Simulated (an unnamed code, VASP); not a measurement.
## Two plane-wave programs on Sb

```
CELL_PARAMETERS angstrom
-1.87916 1.87916 1.87916
1.87916 -1.87916 1.87916
1.87916 1.87916 -1.87916
ATOMIC_POSITIONS crystal
Sb 0.00000 0.00000 0.00000
```

Alike in both runs: task single point; functional LDA; k mesh 13 × 13 × 13; occupations fermi-dirac, width 0.1 eV; no spin polarisation.

|  | VASP | unnamed code |
| --- | --- | --- |
| version | VASP 6.6.1 | unnamed code |
| potentials or method | VASP PAW LDA potentials, release 64 (Sb), cutoff 520 eV | plane waves (420 eV) with PAW, scalar-relativistic |
| valence electrons in the cell | 5 | 15 |

VASP gave:

```
pressure (GPa) : -2.6
```

Problem. What did the unnamed code give for the same quantities?

Solution. Pressure (GPa): -2.7.

LDA's correlation is that of Perdew and Zunger in VASP and of Perdew and Wang (1992) in the unnamed code. VASP's potentials hold 5 valence electrons a cell and the unnamed code's 15, so a difference there can come from the potentials and not from the codes.

Spin-orbit coupling is off throughout.

How long it took:

|  | VASP | unnamed code |
| --- | --- | --- |
| wall time | not given | 1 s |
| run on | 1 core | 2 threads |
| processor | Intel Xeon 6975P-C (Granite Rapids) | Arm Neoverse V1 |
| launch command | `mpirun -np 1 vasp_std > vasp.out` | `dft run input.yaml --threads 2 --pin off --max-ram 5120MiB --backend cpu --events-out ev --progress --plain --runs-dir out` |

Each time is that of a single run on a shared host, so it is rough. A run may also have computed things that aren't shown. The unnamed code was a development build. These times show the scale of the cost.
